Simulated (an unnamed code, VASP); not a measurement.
**In3Se: VASP beside the unnamed code**

Contents of INCAR:

```
SYSTEM = In3Se
PREC = Accurate ; ENCUT = 520
EDIFF = 1E-7 ; ISMEAR = -1
SIGMA = 0.1 ; LREAL = .FALSE.
LASPH = .TRUE. ; NELM = 100
ALGO = Normal ; ISIF = 2
LWAVE = .FALSE. ; LCHARG = .TRUE.
GGA = PS ; LELF = .TRUE.
LVHAR = .TRUE. ; NBANDS = 30
```

The input KPOINTS:

```
regular mesh
0
G
  3 4 4
  0 0 0
```

The input POSCAR:

```
In3Se
1.0
    4.9316500000      0.0724800000      0.1000000000
    0.0724800000      4.7990500000     -0.0125800000
    0.1000000000     -0.0125800000      4.6306800000
In Se
3 1
Direct
    0.9819516245      0.4766076960      0.4776324395
    0.4907600000      0.0066200000      0.5331100000
    0.4889200000      0.5261900000      0.9926200000
    0.0081200000      0.0073100000      0.9822400000
```

Input for the unnamed code:

```yaml
crystal:
  lattice:
    - [4.93165, 0.07248, 0.1]
    - [0.07248, 4.79905, -0.01258]
    - [0.1, -0.01258, 4.63068]
  atoms:
    - { symbol: In, position: [0.9819516244759549, 0.47660769601200564, 0.47763243946207373] }
    - { symbol: In, position: [0.49076, 0.00662, 0.53311] }
    - { symbol: In, position: [0.48892, 0.52619, 0.99262] }
    - { symbol: Se, position: [0.00812, 0.00731, 0.98224] }
basis:
  ecutwfc: 540.0
  xc_grid: 2
kpoints:
  mp_grid:
    grid: [3, 4, 4]
hamiltonian:
  xc: pbesol
scf:
  convergence:
    dr2_threshold: 1.0e-09
  occupations:
    method: fermi_dirac
output:
  forces: true
  stress: true
```

Alike in both runs: task single point; functional PBEsol; k mesh 3 × 4 × 4; no spin polarisation.

|  | VASP | unnamed code |
| --- | --- | --- |
| version | VASP 6.6.1 | unnamed code |
| potentials or method | VASP PAW PBE potentials, release 64 (In_d, Se), cutoff 520 eV | plane waves, PAW |
| occupations | fermi-dirac, width 0.1 eV | fermi-dirac |
| valence electrons in the cell | 45 | 55 |

VASP gave:

```
pressure (GPa)                                                : -2.0
traceless stress, the component that is largest in VASP (GPa) : -0.37
rms of the force components (eV/Å)                            : 0.097
```

**Question.** Estimate the unnamed code's values.

**Answer.** Pressure (GPa): -2.0; traceless stress, the component that is largest in VASP (GPa): -0.37; rms of the force components (eV/Å): 0.096.

VASP's potentials were made for PBE, not for PBEsol. Atom by atom the forces differ by 0.001 eV/Å (rms over components). VASP's potentials hold 45 valence electrons a cell and the unnamed code's 55, so a difference there can come from the potentials and not from the codes. The unnamed code's warnings: stress scf threshold loose.

The k mesh is coarse, so the values compare programs but aren't converged.
